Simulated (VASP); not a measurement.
Set up this calculation in VASP 6.6.1, as the native input.

* Task: electric field gradients
* Functional: PBE
* Potentials or basis: VASP PAW PBE potentials, release 64 (Ni, O)
* Cutoff: 520 eV
* k mesh: 16 × 16 × 16
* Occupations: fermi-dirac, width 0.03 eV
* Spin: collinear spin, ferromagnetic start
* Starting moments: [1.5, 0.0] μB
* Dipole correction: no
* Further INCAR settings: ALGO = Normal; EDIFF = 1e-08; NBANDS = 19

The structure of NiO (rocksalt type) lies in POSCAR:

```
NiO
1.0
    0.0000000000      2.1498341952      2.1498341952
    2.1498341952      0.0000000000      2.1498341952
    2.1498341952      2.1498341952      0.0000000000
Ni O
1 1
Direct
    0.0000000000      0.0000000000      0.0000000000
    0.5000000000      0.5000000000      0.5000000000
```

One way to write it, as run:

INCAR

```
ALGO = Normal
EDIFF = 1E-8
ENCUT = 520
GGA = PE
ISIF = 2
ISMEAR = -1
ISPIN = 2
LASPH = T
LCHARG = F
LEFG = T
LMAXMIX = 4
LORBIT = 11
LREAL = F
LWAVE = F
MAGMOM = 1.5 0
NBANDS = 19
NELM = 150
PREC = Accurate
SIGMA = 0.03
```

KPOINTS

```
k-points
0
Gamma
  16 16 16
```

Potentials or basis: VASP PAW PBE potentials, release 64 (Ni, O).

The run is started by

```sh
$ cat potpaw_PBE.64/Ni/POTCAR potpaw_PBE.64/O/POTCAR > POTCAR
$ mpirun -np 1 vasp_std > vasp.out
```

Results of the run:

```yaml
Pressure: -9.1 GPa
Net_moment: 1.89 μB per cell
Site_moments: Ni +1.54; O +0.30 μB
Largest_electric_field_gradient_by_atom: zero within the noise of the run
Valence_electrons_inside_the_program's_atomic_spheres: Ni 8.83; O 4.94
```

Caveat: the cell stands under tension; a cell with one magnetic atom can't hold antiferromagnetic order, which such compounds often take.

Run time: 2 min on 1 thread of AMD EPYC 7R43 64-Core Processor (Zen 3), on a shared host, peak memory 0.17 GiB.
